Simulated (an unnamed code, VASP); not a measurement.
Two plane-wave programs on EuBi

```
Eu Bi
1.0
     4.25711    0.00000    0.00000
    -2.12856    3.68677    0.00000
     0.00000    0.00000    4.59483
Eu Bi
1 1
Direct
  0.00000 0.00000 0.00000
  0.66667 0.33333 0.50000
```

Alike in both runs: functional PBE; k mesh 10 × 10 × 8; occupations gaussian, width 0.05 eV; collinear spin.

The unnamed code relaxed the structure, and its values are those at the end. VASP's run is a single point on that final structure, the one shown.

```csv
,VASP,unnamed code
version,VASP 6.6.1,unnamed code
potentials or method,"VASP PAW PBE potentials, release 64 (Eu, Bi_d)","scalar-relativistic, plane waves, PAW"
plane-wave cutoff (eV),520,420
valence electrons in the cell,32,32
```

```tsv
	VASP	unnamed code	unnamed code less VASP
gap on the k mesh at the Fermi level (eV)	none	none	-
pressure (GPa)	-0.2	0.0	+0.19
net moment per atom (μB)	3.40	3.40	+0.006
size of the moment on the site where the two differ most (μB)	6.54	6.76	+0.230
```

Site moments also hang on the region over which each program counts them. A gap of «none» marks a metal or a gap that the smearing closes. The unnamed code's warnings: given moment on shells.

Neither program's run includes spin-orbit coupling.

Cost of the runs:

- unnamed code: 31 s of wall time on 2 threads of an Arm Neoverse V2, started by `dft run input.yaml --threads 2 --pin off --max-ram 2662MiB --backend cpu --events-out ev --progress --plain --runs-dir out`.

Each run was timed once on a shared host, so it is rough. The unnamed code's time covers its whole relaxation, of 2 steps. The unnamed code was a development build.
